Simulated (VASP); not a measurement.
Here is a VASP 6.6.1 calculation.

The input INCAR:

```
SYSTEM = Cd4SeS3
  ALGO = Normal
  EDIFF = 1E-6
  ENCUT = 400
  GGA = PS
  GGA_COMPAT = .False.
  ISIF = 2
  ISMEAR = -1
  LASPH = .True.
  LCHARG = .False.
  LREAL = .False.
  LWAVE = .False.
  NBANDS = 46
  NELM = 120
  PREC = Accurate
  SIGMA = 0.05
```

The input KPOINTS:

```
k-points
0
Gamma
  6 6 2
  0 0 0
```

The input POSCAR:

```
Cd4SeS3
1.0
    4.1235012202      0.0000002887      0.0000000000
   -2.0617508601      3.5710566649      0.0000000000
    0.0000000000      0.0000000000     13.7134703319
Cd S Se
4 3 1
Direct
    0.6666670000      0.3333330000      0.2430920000
    0.6666670000      0.3333330000      0.7326340000
    0.3333330000      0.6666670000      0.4878790000
    0.3333330000      0.6666670000      0.9990230000
    0.3333330000      0.6666670000      0.1822930000
    0.3333330000      0.6666670000      0.6718470000
    0.6666670000      0.3333330000      0.4270550000
    0.6666670000      0.3333330000      0.9243440000
```

Potentials or basis: VASP PAW PBE potentials, release 64 (Cd, S, Se).

Launch:

```bash
$ cat potpaw_PBE.64/Cd/POTCAR potpaw_PBE.64/S/POTCAR potpaw_PBE.64/Se/POTCAR > POTCAR
$ mpirun -np 1 vasp_std > vasp.out
```

Task: What does it give for the band gap on the k mesh?

Result: 0.69 eV.

Task: What does it give for the pressure?

Result: 0.7 GPa.

Task: Predict the largest force.

Result: 0.014 eV/Å.

Stress tensor (GPa, compression positive):
```
0.99 0.00 0.00
0.00 0.99 0.00
0.00 0.00 0.01
```

Caveat: semilocal functionals underestimate gaps, and a narrow one can read as zero; the PAW data sets were made with another functional, which shifts forces and pressure a little.

The PBEsol single point behind this (8 atoms in its input) took 75 s of wall time on one MPI rank of Intel Xeon (Emerald Rapids). The host was shared with other jobs.
